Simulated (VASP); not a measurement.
Au: single point with PBE

Crystal: Au.

```
Au
1.0
     0.00000    2.03620    2.03620
     2.03620    0.00000    2.03620
     2.03620    2.03620    0.00000
Au
1
Direct
  0.00000 0.00000 0.00000
```

This cell differs from its parent crystal: volume scaled by 0.9405.

```json
{
  "Program": "VASP 6.6.1",
  "Task": "single point",
  "Functional": "PBE",
  "Potentials or basis": "VASP PAW PBE potentials, release 64 (Au)",
  "Cutoff": "520 eV",
  "k mesh": "14 × 14 × 14",
  "Occupations": "fermi-dirac, width 0.03 eV",
  "Spin": "no spin polarisation"
}
```

```yaml
Pressure: 10.1 GPa
```

Levels at points of the mesh, in eV from the Fermi level:
| k point | band 4 | band 5 | band 6 | band 7 | band 8 | band 9 |
| --- | --- | --- | --- | --- | --- | --- |
| (0.00, 0.00, 0.00) | -4.70 | -3.16 | -3.16 | 14.55 | 18.61 | 18.61 |
| (0.50, 0.00, 0.00) | -1.94 | -1.94 | -0.96 | 3.17 | 14.01 | 17.25 |
| (0.50, 0.50, 0.00) | -1.61 | -1.61 | 1.04 | 5.89 | 10.08 | 10.08 |

Wall time 18 s on 1 thread of Intel Xeon 6975P-C, on a shared host, peak memory 0.15 GiB.

Caveat: spin-orbit coupling is left out, which moves the levels of the heavy elements.
